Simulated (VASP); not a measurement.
A run of VASP 6.6.1 is set up as follows.

The input INCAR:

```
PREC = Accurate
ENCUT = 600
EDIFF = 1E-7
ISMEAR = 0
SIGMA = 0.2
LREAL = False
LASPH = True
NELM = 120
ALGO = Normal
ISIF = 3
LWAVE = False
LCHARG = False
GGA = PE
IBRION = 2
NSW = 36
EDIFFG = -0.08
GGA_COMPAT = False
NELMIN = 4
```

Contents of KPOINTS:

```
Automatic mesh
0
Gamma
  5 5 3
```

File POSCAR:

```
SrAlO4
1.0
    3.5331316700      0.0000000000      0.0000000000
    0.0000000000      3.5331316700      0.0000000000
    0.0000000000      0.0000000000      6.4359814400
Sr Al O
1 1 4
Direct
    0.5000000000      0.5000000000      0.5000000000
    0.5000000000      0.5000000000      0.0000000000
    0.0000000000      0.5000000000      0.7537202100
    0.5000000000      0.0000000000      0.7537202100
    0.0000000000      0.5000000000      0.2462797900
    0.5000000000      0.0000000000      0.2462797900
```

Potentials or basis: VASP PAW PBE potentials, release 64 (Sr_sv, Al, O).

The run is started by

```bash
$ cat potpaw_PBE.64/Sr_sv/POTCAR potpaw_PBE.64/Al/POTCAR potpaw_PBE.64/O/POTCAR > POTCAR
$ mpirun -np 1 vasp_std > vasp.out
```

(1) Predict the space group after relaxing (to 0.1 Å).

(2) Predict the relaxed cell.

(3) Predict the relaxed volume.

(4) Predict the band gap on the k mesh.

Answers

(1) P4/mmm (No. 123).

(2) a = 3.353 Å, b = 3.353 Å, c = 6.248 Å, α = 90.00°, β = 90.00°, γ = 90.00°.

(3) 11.71 Å³/atom.

(4) zero (an odd number of electrons rules out a gap without spin polarisation).

Caveat: an odd number of electrons without spin polarisation forces a metal; a magnetic or distorted state may lie lower.

The PBE cell relaxation behind this (6 atoms in its input) took 3.3 min of wall time on one MPI rank of Intel Xeon 8481C. The host was shared with other jobs, which can slow a run.
